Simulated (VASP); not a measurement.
A run of VASP 6.6.1 is set up as follows.

Contents of INCAR:

```
PREC = Accurate
ENCUT = 520
EDIFF = 1E-6
ISMEAR = -1
SIGMA = 0.1
LREAL = False
LASPH = True
NELM = 60
ALGO = Normal
ISIF = 2
LWAVE = False
LCHARG = False
NBANDS = 36
```

The input KPOINTS:

```
regular mesh
0
Gamma
  14 14 4
```

Contents of POSCAR:

```
Ge
1.0
    3.0457275739      0.0000000000      0.0000000000
   -1.5228637869      2.6376774520      0.0000000000
    0.0000000000      0.0000000000      9.7075094233
Ge
4
Direct
    0.0000000000      0.0000000000      0.0000000000
    1.0000000000      0.0000000000      0.5000000000
    0.3333333333      0.6666666667      0.2500000000
    0.6666666667      0.3333333333      0.7500000000
```

Potentials or basis: VASP PAW LDA potentials, release 64 (Ge_d).

Launch:

```sh
$ cat potpaw_LDA.64/Ge_d/POTCAR > POTCAR
$ mpirun -np 1 vasp_std > vasp.out
```

Task: What does it give for the band gap on the k mesh?

Result: Zero (bands 28 and 29 overlap by 8.55 eV).

Task: What does it give for the pressure?

Result: -4.8 GPa.

Stress tensor (GPa, compression positive):
```
-5.63  0.00  0.00
 0.00 -5.63  0.00
 0.00  0.00 -3.27
```

Caveat: the cell stands under tension.

Timing: the LDA single point behind this (4 atoms in its input) needed 71 s on one MPI rank of Intel Xeon 6975P-C (Granite Rapids). The host was shared with other jobs.
